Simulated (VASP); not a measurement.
Input of a VASP 6.6.1 run:

The input INCAR:

```
SYSTEM = SnO2
PREC     = Accurate       ! precision mode
ENCUT    = 520            ! plane-wave cutoff, eV
EDIFF    = 1E-7           ! SCF threshold, eV
ISMEAR   = 0              ! smearing method
SIGMA    = 0.05           ! smearing width, eV
LREAL    = .FALSE.        ! projectors in reciprocal space
LASPH    = .TRUE.         ! aspherical terms in the spheres
NELM     = 60             ! most SCF steps
ALGO     = Normal         ! electronic algorithm
ISIF     = 2              ! what is computed and relaxed
LWAVE    = .FALSE.        ! write WAVECAR
LCHARG   = .FALSE.        ! write CHGCAR
GGA      = CA             ! functional
NBANDS   = 35             ! bands
```

Contents of KPOINTS:

```
Automatic mesh
0
G
  6 6 8
  0 0 0
```

Contents of POSCAR:

```
SnO2
1.0
    4.5684689812      0.0000000000      0.0000000000
    0.0000000000      4.5689536805      0.0000000000
    0.0000000000      0.0000000000      3.0863613216
Sn O
2 4
Direct
    0.5000000000      0.5000000000      0.5000000000
    0.0000000000      0.0000000000      0.0000000000
    0.3059920358      0.3234744991      0.0000000000
    0.8059920358      0.1765255009      0.5000000000
    0.1940079642      0.8234744991      0.5000000000
    0.6940079642      0.6765255009      0.0000000000
```

Potentials or basis: VASP PAW LDA potentials, release 64 (Sn_d, O).

Launch:

```console
$ cat potpaw_LDA.64/Sn_d/POTCAR potpaw_LDA.64/O/POTCAR > POTCAR
$ mpirun -np 1 vasp_std > vasp.out
```

(1) Estimate the largest force.

(2) Estimate the band gap on the k mesh.

(3) What does it give for the pressure?

## Answers

(1) 2.299 eV/Å.

(2) 2.60 eV.

(3) 32.2 GPa.

Caveat: the cell differs from its parent crystal (atoms shifted along a free coordinate); the stress differs along the axes, from 26 to 44 GPa; spin-orbit coupling is left out, which moves the levels of the heavy elements; forces of over 1 eV/Å act on the atoms, so gaps and moduli don't describe the material at rest.

Run time: the LDA single point behind this (6 atoms in its input) took 1.7 min on one MPI rank of Intel Xeon 8481C. The host was shared, so the time is rough.
